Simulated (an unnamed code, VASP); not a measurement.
One calculation of VMo3, two programs

INCAR

```
SYSTEM = VMo3
ALGO = Fast
EDIFF = 1E-6
EDIFFG = -0.01
ENCUT = 600
GGA = PE
IBRION = 2
ISIF = 3
ISMEAR = 0
LASPH = .TRUE.
LCHARG = .FALSE.
LREAL = .FALSE.
LWAVE = .FALSE.
NELM = 60
NSW = 100
PREC = Accurate
SIGMA = 0.1
```

KPOINTS

```
k-points
0
G
  12 12 12
  0 0 0
```

File POSCAR:

```
VMo3
1.0
    3.9266482785      0.0000000000      0.0000000000
    0.0000000000      3.9266482785      0.0000000000
    0.0000000000      0.0000000000      3.9266482785
Mo V
3 1
Direct
    0.0000000000      0.5000000000      0.5000000000
    0.5000000000      0.0000000000      0.5000000000
    0.5000000000      0.5000000000      0.0000000000
    0.0000000000      0.0000000000      0.0000000000
```

Input for the unnamed code:

```yaml
crystal:
  lattice:
    - [3.9266482785, 0.0, 0.0]
    - [0.0, 3.9266482785, 0.0]
    - [0.0, 0.0, 3.9266482785]
  atoms:
    - { symbol: Mo, position: [0.0, 0.5, 0.5] }
    - { symbol: Mo, position: [0.5, 0.0, 0.5] }
    - { symbol: Mo, position: [0.5, 0.5, 0.0] }
    - { symbol: V, position: [0.0, 0.0, 0.0] }
basis:
  ecutwfc: 420
kpoints:
  mp_grid: { grid: [12, 12, 12] }
hamiltonian:
  xc: pbe
scf:
  occupations: { method: gaussian, width: 0.1 }
output:
  forces: true
  stress: true
  eigenvalues: true
  write_density: true
  write_potential: true
  elf: true
  volumetric_format: npy
relax:
  adjacent_minimum: "off"
  f_tol: 0.01
  max_steps: 80
  cell: { stress_tol: 0.05 }
```

Alike in both runs: task relaxation of cell and atoms; functional PBE; k mesh 12 × 12 × 12; occupations gaussian, width 0.1 eV; no spin polarisation.

|  | VASP | unnamed code |
| --- | --- | --- |
| version | VASP 6.6.1 | unnamed code |
| potentials or method | VASP PAW PBE potentials, release 64 (Mo_sv, V_sv) | scalar-relativistic, plane waves, PAW |
| plane-wave cutoff (eV) | 600 | 420 |
| valence electrons in the cell | 55 | 55 |

The unnamed code gave:

| Property | Result |
| --- | --- |
| gap on the k mesh at the Fermi level, each at its own relaxed structure (eV) | none |
| relaxed volume (Å³/atom) | 15.53 |
| relaxed length of the cell vector where the two differ most in proportion (Å) | 3.960 |

Q: Which values does VASP return?

A: gap on the k mesh at the Fermi level, each at its own relaxed structure (eV): none; relaxed volume (Å³/atom): 15.55; relaxed length of the cell vector where the two differ most in proportion (Å): 3.962.

A gap of «none» marks a metal or a gap that the smearing closes.

How long it took:

|  | unnamed code | VASP |
| --- | --- | --- |
| wall time | 55 s | not given |
| run on | 1 thread | 1 core |
| processor | Arm Neoverse V2 | Intel Xeon Platinum 8259CL (Skylake/Cascade Lake) |
| launch command | `dft run input.yaml --threads 1 --pin off --max-ram 2560MiB --backend cpu --events-out ev --progress --plain --runs-dir out` | `mpirun -np 1 vasp_std > vasp.out` |

Each run was timed once on a host shared with other jobs, which can slow it. The unnamed code's time covers its whole relaxation, of 5 steps. The unnamed code was a development build.
